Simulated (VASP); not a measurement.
# V2O5 (Pbam) in VASP: electric field gradients with r2SCAN

Aim: the electric field gradients of V2O5 with r2SCAN.

All numbers are computed with VASP 6.6.1; they aren't measurements. Logs are shortened: lines on timing, memory, paths and dates and some standing lists are left out, and cuts for length are marked.

### 1 The cell of the first run

It takes space group Pbam (No. 55, orthorhombic). Conventional cell: a = 5.721 Å, b = 10.713 Å, c = 3.325 Å, α = 90.00°, β = 90.00°, γ = 90.00°. Within 2.2 Å of V (site symmetry m) lie 4 O at 1.65 to 1.82 Å. O (site symmetry m) has 2 V at 1.82 Å within 2.4 Å. Within 2.2 Å of O (site symmetry m) lie 1 V at 1.65 Å. Within 2.4 Å of O (site symmetry 2/m) lie 2 V at 1.80 Å.

### 2 Electric field gradients, r2SCAN

File POSCAR:

```
V2O5
1.0
    5.7212940000      0.0000000000      0.0000000000
    0.0000000000     10.7131040000      0.0000000000
    0.0000000000      0.0000000000      3.3250120000
V O
4 10
Direct
    0.7038020000      0.3716360000      0.0000000000
    0.2961980000      0.6283640000      0.0000000000
    0.2038020000      0.1283640000      0.0000000000
    0.7961980000      0.8716360000      0.0000000000
    0.8189920000      0.4022250000      0.5000000000
    0.1810080000      0.5977750000      0.5000000000
    0.3189920000      0.0977750000      0.5000000000
    0.6810080000      0.9022250000      0.5000000000
    0.0307090000      0.2518400000      0.0000000000
    0.9692910000      0.7481600000      0.0000000000
    0.5307090000      0.2481600000      0.0000000000
    0.4692910000      0.7518400000      0.0000000000
    0.5000000000      0.5000000000      0.0000000000
    0.0000000000      0.0000000000      0.0000000000
```

File INCAR.step1:

```
PREC     = Accurate       # precision mode
ENCUT    = 520            # plane-wave cutoff, eV
ISMEAR   = -1             # smearing method
SIGMA    = 0.02           # smearing width, eV
LREAL    = False          # projectors in reciprocal space
LASPH    = True           # aspherical terms in the spheres
NELM     = 100            # most SCF steps
NBANDS   = 69             # bands
GGA      = PE             # functional
ALGO     = Normal         # electronic algorithm
EDIFF    = 1E-4           # SCF threshold, eV
LWAVE    = True           # write WAVECAR
LCHARG   = False          # write CHGCAR
```

File INCAR.step2:

```
PREC     = Accurate       # precision mode
ENCUT    = 520            # plane-wave cutoff, eV
EDIFF    = 1E-8           # SCF threshold, eV
ISMEAR   = -1             # smearing method
SIGMA    = 0.02           # smearing width, eV
LREAL    = False          # projectors in reciprocal space
LASPH    = True           # aspherical terms in the spheres
NELM     = 100            # most SCF steps
ALGO     = Normal         # electronic algorithm
ISIF     = 2              # what is computed and relaxed
LWAVE    = False          # write WAVECAR
LCHARG   = False          # write CHGCAR
METAGGA  = R2SCAN         # meta-GGA
LMIXTAU  = True         
LEFG     = True         
NBANDS   = 69             # bands
ISTART   = 1
```

File KPOINTS:

```
regular mesh
0
Gamma
  4 2 7
```

Potentials or basis: VASP PAW PBE potentials, release 64 (V_sv, O).

Run with:

```console
cat potpaw_PBE.64/V_sv/POTCAR potpaw_PBE.64/O/POTCAR > POTCAR
cp INCAR.step1 INCAR
mpirun -np 1 vasp_std > vasp.out
cp INCAR.step2 INCAR
mpirun -np 1 vasp_std > vasp.out
```

OUTCAR:

```text
PREC = Accurate
   ENCUT = 520
   EDIFF = 1E-8
   ISMEAR = -1
   LREAL = False
   LASPH = True
   NELM = 100
   ISIF = 2
   METAGGA = R2SCAN
   ISTART = 1

 ion  position               nearest neighbor table
   1  0.704  0.372  0.000-  11 1.65  13 1.80   5 1.82   5 1.82   9 2.27
   2  0.296  0.628  0.000-  12 1.65  13 1.80   6 1.82   6 1.82  10 2.27
   3  0.204  0.128  0.000-   9 1.65  14 1.80   7 1.82   7 1.82  11 2.27
   4  0.796  0.872  0.000-  10 1.65  14 1.80   8 1.82   8 1.82  12 2.27
   5  0.819  0.402  0.500-   1 1.82   1 1.82
   6  0.181  0.598  0.500-   2 1.82   2 1.82
   7  0.319  0.098  0.500-   3 1.82   3 1.82
   8  0.681  0.902  0.500-   4 1.82   4 1.82
   9  0.031  0.252  0.000-   3 1.65   1 2.27
  10  0.969  0.748  0.000-   4 1.65   2 2.27
  11  0.531  0.248  0.000-   1 1.65   3 2.27
  12  0.469  0.752  0.000-   2 1.65   4 2.27
  13  0.500  0.500  0.000-   1 1.80   2 1.80
  14  0.000  0.000  0.000-   3 1.80   4 1.80

  LATTYP: Found a simple orthorhombic cell.
 ALAT       =     3.3250120000
 B/A-ratio  =     1.7206837148
 C/A-ratio  =     3.2219745372

  Lattice vectors:

 A1 = (   0.0000000000,   0.0000000000,   3.3250120000)
 A2 = (   5.7212940000,   0.0000000000,   0.0000000000)
 A3 = (   0.0000000000,  10.7131040000,   0.0000000000)

Analysis of symmetry for initial positions (statically):
=====================================================================
 Subroutine PRICEL returns:
 Original cell was already a primitive cell.

 Routine SETGRP: Setting up the symmetry group for a
 simple orthorhombic supercell.

 Subroutine GETGRP returns: Found  8 space group operations
 (whereof  4 operations were pure point group operations)
 out of a pool of  8 trial point group operations.

The static configuration has the point symmetry C_2h.
 The point group associated with its full space group is D_2h.

Analysis of symmetry for dynamics (positions and initial velocities):
=====================================================================
 Subroutine PRICEL returns:
 Original cell was already a primitive cell.

 Routine SETGRP: Setting up the symmetry group for a
 simple orthorhombic supercell.

 Subroutine GETGRP returns: Found  8 space group operations
 (whereof  4 operations were pure point group operations)
 out of a pool of  8 trial point group operations.

The dynamic configuration has the point symmetry C_2h.
 The point group associated with its full space group is D_2h.

 Subroutine INISYM returns: Found  8 space group operations
 (whereof  4 operations are pure point group operations),
 and found     1 'primitive' translations

----------------------------------------------------------------------------------------

                                     Primitive cell

  volume of cell :     203.7994

  direct lattice vectors                    reciprocal lattice vectors
     5.721294000  0.000000000  0.000000000     0.174785634  0.000000000  0.000000000
     0.000000000 10.713104000  0.000000000     0.000000000  0.093343629  0.000000000
     0.000000000  0.000000000  3.325012000     0.000000000  0.000000000  0.300750794

  length of vectors
     5.721294000 10.713104000  3.325012000     0.174785634  0.093343629  0.300750794

  position of ions in fractional coordinates (direct lattice)
     0.703802000  0.371636000  0.000000000
     0.296198000  0.628364000  0.000000000
     0.203802000  0.128364000  0.000000000
     0.796198000  0.871636000  0.000000000
     0.818992000  0.402225000  0.500000000
     0.181008000  0.597775000  0.500000000
     0.318992000  0.097775000  0.500000000
     0.681008000  0.902225000  0.500000000
     0.030709000  0.251840000  0.000000000
     0.969291000  0.748160000  0.000000000
     0.530709000  0.248160000  0.000000000
     0.469291000  0.751840000  0.000000000
     0.500000000  0.500000000  0.000000000
     0.000000000  0.000000000  0.000000000

  ion indices of the primitive-cell ions
   primitive index   ion index
[... 117 lines left out ...]
  energy-cutoff  :      520.00
  volume of cell :      203.80
 maximum number of plane-waves:      5527
 NGX is ok and might be reduce to    48
   NGX = 21   NGY = 39   NGZ = 13

 number of electron     112.0000047 magnetization

 Free energy of the ion-electron system (eV)
  ---------------------------------------------------
  ext. energy  EPLUGINS =         0.00000000
  ---------------------------------------------------
  free energy    TOTEN  =      -149.50384756 eV

  energy without entropy =     -149.50384756  energy(sigma->0) =     -149.50384756

 E-fermi :   0.4200     XC(G=0):  -9.6711

 val. band max:       -0.1085418106   @ k =   0.0000   0.0000   0.4286
 cond. band min:       1.3180734821   @ k =   0.0000   0.0000   0.0000
 fundamental gap:      1.4266152927
 Fermi energy:         0.4199733835

 k-point     1 :       0.0000    0.0000    0.0000
  band No.  band energies     occupation
      1     -67.2113      2.00000
      2     -67.2107      2.00000
      3     -67.2103      2.00000
      4     -67.2097      2.00000
      5     -40.0447      2.00000
      6     -40.0432      2.00000
[... 1693 lines left out ...]
     67       3.5001      0.00000
     68       3.5001      0.00000
 [bands above 68 left out]

------------------------ aborting loop because EDIFF is reached ----------------------------------------

  FORCE on cell =-STRESS in cart. coord.  units (eV):
  Direction    XX          YY          ZZ          XY          YZ          ZX
  --------------------------------------------------------------------------------------
  -------------------------------------------------------------------------------------
  Total      -10.4568101    -11.5394058    -10.7608574     -0.0000000      0.0000000      0.0000000
  in kB      -82.2066593    -90.7175320    -84.5969398     -0.0000000      0.0000000      0.0000000
  external PRESSURE =     -85.8403771 kB  Pullay stress =       0.0000000 kB

 VOLUME and BASIS-vectors are now :
 -----------------------------------------------------------------------------
  energy-cutoff  :      520.00
  volume of cell :      203.80
      direct lattice vectors                 reciprocal lattice vectors
     5.721294000  0.000000000  0.000000000     0.174785634  0.000000000  0.000000000
     0.000000000 10.713104000  0.000000000     0.000000000  0.093343629  0.000000000
     0.000000000  0.000000000  3.325012000     0.000000000  0.000000000  0.300750794

 POSITION                                       TOTAL-FORCE (eV/Angst)
 -----------------------------------------------------------------------------------
      4.02666      3.98138      0.00000        -0.823498     -0.507237      0.000000
      1.69464      6.73173      0.00000         0.823498      0.507237      0.000000
      1.16601      1.37518      0.00000        -0.823498      0.507237      0.000000
      4.55528      9.33793      0.00000         0.823498     -0.507237     -0.000000
      4.68569      4.30908      1.66251        -0.473060     -0.253015      0.000000
      1.03560      6.40403      1.66251         0.473060      0.253015      0.000000
      1.82505      1.04747      1.66251        -0.473060      0.253015      0.000000
      3.89625      9.66563      1.66251         0.473060     -0.253015      0.000000
      0.17570      2.69799      0.00000         0.607238     -1.030009      0.000000
      5.54560      8.01512      0.00000        -0.607238      1.030009     -0.000000
      3.03634      2.65856      0.00000         0.607238      1.030009      0.000000
      2.68495      8.05454      0.00000        -0.607238     -1.030009     -0.000000
      2.86065      5.35655      0.00000        -0.000000      0.000000      0.000000
      0.00000      0.00000      0.00000        -0.000000      0.000000      0.000000
 -----------------------------------------------------------------------------------
    total drift:                               -0.000000      0.000000     -0.000000

  FREE ENERGIE OF THE ION-ELECTRON SYSTEM (eV)
  ---------------------------------------------------
  free  energy   TOTEN  =      -149.5038475642 eV

  energy  without entropy=     -149.5038475642  energy(sigma->0) =     -149.50384756

 Electric field gradients (V/A^2)
---------------------------------------------------------------------
 ion       V_xx      V_yy      V_zz      V_xy      V_xz      V_yz
---------------------------------------------------------------------
   1      48.074     5.310   -53.385   -26.496    -0.000    -0.000
   2      48.074     5.310   -53.385   -26.496     0.000     0.000
   3      48.074     5.310   -53.385    26.496     0.000     0.000
   4      48.074     5.310   -53.385    26.496    -0.000    -0.000
   5     -20.684   -21.801    42.485    -3.465    -0.000    -0.000
   6     -20.684   -21.801    42.485    -3.465     0.000     0.000
   7     -20.684   -21.801    42.485     3.465     0.000    -0.000
   8     -20.684   -21.801    42.485     3.465    -0.000     0.000
   9       9.267    11.612   -20.879    -9.209     0.000     0.000
  10       9.267    11.612   -20.879    -9.209     0.000     0.000
  11       9.267    11.612   -20.879     9.209    -0.000    -0.000
  12       9.267    11.612   -20.879     9.209     0.000     0.000
  13      -4.534    19.314   -14.780   -39.255    -0.000     0.000
  14      -4.534    19.314   -14.780    39.255     0.000     0.000
---------------------------------------------------------------------

 Electric field gradients after diagonalization (V/A^2)
 (convention: |V_zz| > |V_xx| > |V_yy|)
----------------------------------------------------------------------
 ion       V_xx      V_yy      V_zz     asymmetry (V_yy - V_xx)/ V_zz
----------------------------------------------------------------------
   1     -53.385    -7.355    60.739       0.758
   2     -53.385    -7.355    60.739       0.758
   3     -53.385    -7.355    60.739       0.758
   4     -53.385    -7.355    60.739       0.758
   5     -24.753   -17.733    42.485       0.165
   6     -24.753   -17.733    42.485       0.165
   7     -24.753   -17.733    42.485       0.165
   8     -24.753   -17.733    42.485       0.165
   9      19.723     1.156   -20.879       0.889
  10      19.723     1.156   -20.879       0.889
  11      19.723     1.156   -20.879       0.889
  12      19.723     1.156   -20.879       0.889
  13     -33.636   -14.780    48.416       0.389
  14     -33.636   -14.780    48.416       0.389
----------------------------------------------------------------------

           NMR quadrupolar parameters

 Cq : quadrupolar parameter    Cq=e*Q*V_zz/h
 eta: asymmetry parameters     (V_yy - V_xx)/ V_zz
 Q  : nuclear electric quadrupole moment in mb (millibarn)
----------------------------------------------------------------------
 ion       Cq(MHz)       eta       Q (mb)
----------------------------------------------------------------------
   1       0.147       0.758       1.000
   2       0.147       0.758       1.000
   3       0.147       0.758       1.000
   4       0.147       0.758       1.000
   5       0.103       0.165       1.000
   6       0.103       0.165       1.000
   7       0.103       0.165       1.000
   8       0.103       0.165       1.000
   9      -0.050       0.889       1.000
  10      -0.050       0.889       1.000
  11      -0.050       0.889       1.000
  12      -0.050       0.889       1.000
  13       0.117       0.389       1.000
  14       0.117       0.389       1.000
----------------------------------------------------------------------
```

It took 26 min on 1 thread of Intel Xeon Platinum 8259CL at 2.50GHz (Skylake/Cascade Lake), shared host; peak memory 0.49 GiB.

What came out:

* Free energy: -149.5038 eV
* Pressure: -8.6 GPa
* Largest force: 1.196 eV/Å
* Band gap on the k mesh: 1.43 eV, indirect (least direct gap 1.77 eV)

Forces in eV/Å, atoms in the order of the input:
```
V   -0.823 -0.507  0.000
V    0.823  0.507  0.000
V   -0.823  0.507  0.000
V    0.823 -0.507  0.000
O   -0.473 -0.253  0.000
O    0.473  0.253  0.000
O   -0.473  0.253  0.000
O    0.473 -0.253  0.000
O    0.607 -1.030  0.000
O   -0.607  1.030  0.000
O    0.607  1.030  0.000
O   -0.607 -1.030  0.000
O    0.000  0.000  0.000
O    0.000  0.000  0.000
```

Stress tensor (GPa, compression positive):
```
-8.22  0.00  0.00
 0.00 -9.07  0.00
 0.00  0.00 -8.46
```

Levels at points of the mesh, in eV from the valence-band top:
| k point | band 52 | band 53 | band 54 | band 55 | band 56 | band 57 | band 58 | band 59 | band 60 | band 61 |
| --- | --- | --- | --- | --- | --- | --- | --- | --- | --- | --- |
| (0.00, 0.00, 0.00) | -0.86 | -0.72 | -0.70 | -0.52 | -0.34 | 1.43 | 1.84 | 2.50 | 2.72 | 2.74 |
| (0.50, 0.00, 0.00) | -1.16 | -1.10 | -1.10 | -0.46 | -0.46 | 1.67 | 1.67 | 2.86 | 2.86 | 2.97 |
| (0.00, 0.50, 0.00) | -0.87 | -0.71 | -0.71 | -0.42 | -0.42 | 1.61 | 1.61 | 2.76 | 2.76 | 2.96 |
| (0.50, 0.50, 0.00) | -1.16 | -1.10 | -1.10 | -0.43 | -0.43 | 1.67 | 1.67 | 2.77 | 2.77 | 2.97 |

Electric field gradients, principal values (V/Å²):
```tsv
atom	least	middle	greatest (by size)
1 V	-7.355	-53.385	60.739
2 V	-7.355	-53.385	60.739
3 V	-7.355	-53.385	60.739
4 V	-7.355	-53.385	60.739
5 O	-17.733	-24.753	42.485
6 O	-17.733	-24.753	42.485
7 O	-17.733	-24.753	42.485
8 O	-17.733	-24.753	42.485
9 O	1.156	19.723	-20.879
10 O	1.156	19.723	-20.879
11 O	1.156	19.723	-20.879
12 O	1.156	19.723	-20.879
13 O	-14.780	-33.636	48.416
14 O	-14.780	-33.636	48.416
```

Caveat: without QUAD_EFG the Cq values of the log hold for a quadrupole moment of 1 mb, not for the nuclei; the PAW data sets were made with another functional, which shifts forces and pressure a little.
